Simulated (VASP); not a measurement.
InGa3N4: single point with PBE

InGa3N4:

```
CELL_PARAMETERS angstrom
3.35980 0.00000 0.00000
0.00000 3.35980 0.00000
0.00000 0.00000 9.57562
ATOMIC_POSITIONS crystal
In 0.00000 0.00000 0.00000
Ga 0.50000 0.50000 0.26367
Ga 0.00000 0.00000 0.50000
Ga 0.50000 0.50000 0.73633
N 0.50000 0.00000 0.14692
N 0.00000 0.50000 0.38198
N 0.50000 0.00000 0.61802
N 0.00000 0.50000 0.85308
```

```
Program                : VASP 6.6.1
Task                   : single point
Functional             : PBE
Potentials or basis    : VASP PAW PBE potentials, release 64 (In_d, Ga_d, N)
Cutoff                 : 600 eV
k mesh                 : 8 × 8 × 4
Occupations            : gaussian, width 0.02 eV
Spin                   : no spin polarisation
Dipole correction      : no
Further INCAR settings : ALGO = Normal; EDIFF = 1e-06; NBANDS = 46
```

```json
{"Pressure": "-7.9 GPa", "Largest force": "0.003 eV/Å", "Band gap on the k mesh": "0.45 eV"}
```

Forces in eV/Å, atoms in the order of the input:
```
In   0.000  0.000  0.000
Ga   0.000  0.000  0.003
Ga   0.000  0.000  0.000
Ga   0.000  0.000 -0.003
N    0.000  0.000 -0.002
N    0.000  0.000  0.001
N    0.000  0.000 -0.001
N    0.000  0.000  0.002
```

Levels at points of the mesh, in eV from the valence-band top:
```csv
k point,band 32,band 33,band 34,band 35,band 36,band 37,band 38,band 39,band 40,band 41
"(0.00, 0.00, 0.00)",-1.11,-1.11,-0.18,0.00,0.00,0.45,3.18,3.67,3.80,5.68
"(0.50, 0.00, 0.00)",-1.13,-1.11,-0.91,-0.87,-0.35,3.30,3.47,5.08,5.16,6.20
"(0.50, 0.50, 0.00)",-3.13,-2.51,-2.35,-2.35,-2.15,3.10,3.10,5.56,5.77,5.77
"(0.00, 0.00, 0.50)",-1.70,-0.60,-0.60,-0.24,-0.24,1.96,2.26,3.56,3.80,5.66
"(0.50, 0.00, 0.50)",-1.64,-1.15,-1.13,-1.11,-0.36,3.86,3.98,4.45,4.57,6.50
"(0.50, 0.50, 0.50)",-2.76,-2.71,-2.71,-2.66,-2.51,3.97,3.97,4.44,4.44,5.83
```

It took 3.4 min on 1 thread of Intel(R) Xeon(R) Platinum 8488C (Sapphire Rapids), with other jobs on the host, peak memory 0.39 GiB.

Caveat: the cell stands under tension; spin-orbit coupling is left out, which moves the levels of the heavy elements.
